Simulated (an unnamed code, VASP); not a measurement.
## Two plane-wave programs on MgO

The input INCAR:

```
SYSTEM = MgO
ALGO = Normal
DIPOL = 0.5 0.5 0.500
EDIFF = 1E-6
ENCUT = 520
GGA = CA
GGA_COMPAT = .FALSE.
IDIPOL = 3
ISIF = 2
ISMEAR = 0
LASPH = .TRUE.
LCHARG = .FALSE.
LDIPOL = .TRUE.
LREAL = .FALSE.
LWAVE = .FALSE.
NBANDS = 11
NELM = 120
NELMDL = -8
PREC = Accurate
SIGMA = 0.02
```

KPOINTS

```
k-points
0
G
  9 9 1
  0 0 0
```

Contents of POSCAR:

```
MgO
1.0
    3.3330000000      0.0000000000      0.0000000000
   -1.6665000000      2.8864626708      0.0000000000
    0.0000000000      0.0000000000     28.0000000000
Mg O
1 1
Direct
    0.3333333333      0.6666666667      0.5153035714
    0.6666666667      0.3333333333      0.4846964286
```

Input for the unnamed code:

```yaml
crystal:
  lattice:
    - [3.333, 0.0, 0.0]
    - [-1.6665, 2.8864626708, 0.0]
    - [0.0, 0.0, 28.0]
  atoms:
    - { symbol: Mg, position: [0.3333333333, 0.6666666667, 0.5153035714] }
    - { symbol: O, position: [0.6666666667, 0.3333333333, 0.4846964286] }
  periodic: [true, true, false]
basis:
  ecutwfc: 420
kpoints:
  mp_grid: { grid: [9, 9, 1] }
hamiltonian:
  xc: lda
  pseudopotentials: { kind: paw, paw: { folder: soft_1 } }
scf:
  occupations: { method: gaussian, width: 0.02 }
output:
  forces: true
  stress: true
  eigenvalues: true
  write_density: true
  write_potential: true
  elf: true
  volumetric_format: npy
```

Alike in both runs: task single point; functional LDA; k mesh 9 × 9 × 1; occupations gaussian, width 0.02 eV; no spin polarisation.

|  | VASP | unnamed code |
| --- | --- | --- |
| version | VASP 6.6.1 | unnamed code |
| potentials or method | VASP PAW LDA potentials, release 64 (Mg, O) | scalar-relativistic, plane waves, PAW |
| plane-wave cutoff (eV) | 520 | 420 |
| valence electrons in the cell | 8 | 16 |

The unnamed code gave:

```
gap on the k mesh at the Fermi level (eV) : 0.67
least direct gap on the mesh (eV)         : 0.67
rms of the force components (eV/Å)        : 2.490
```

Task: What did VASP give for the same quantities?

Result: gap on the k mesh at the Fermi level (eV): 0.65; least direct gap on the mesh (eV): 0.65; rms of the force components (eV/Å): 2.512.

The unnamed code warns that its potentials were made for another functional, while VASP's fit it. LDA's correlation is that of Perdew and Zunger in VASP and of Perdew and Wang (1992) in the unnamed code. Atom by atom the forces differ by 0.023 eV/Å (rms over components). VASP's potentials hold 8 valence electrons a cell and the unnamed code's 16, so a difference there can come from the potentials and not from the codes. The unnamed code's warnings: xc potential rough in thin density.

Time and hardware:

- unnamed code: 5.3 s of wall time on 1 thread of an Intel Xeon Platinum 8488C (Sapphire Rapids), started by `dft run input.yaml --threads 1 --pin off --max-ram 3072MiB --backend cpu --events-out ev --progress --plain --runs-dir out`.

Each time is that of a single run on a host shared with other jobs, which can slow it. A run may also have computed things that aren't shown. The unnamed code was a development build. These times show the scale of the cost.
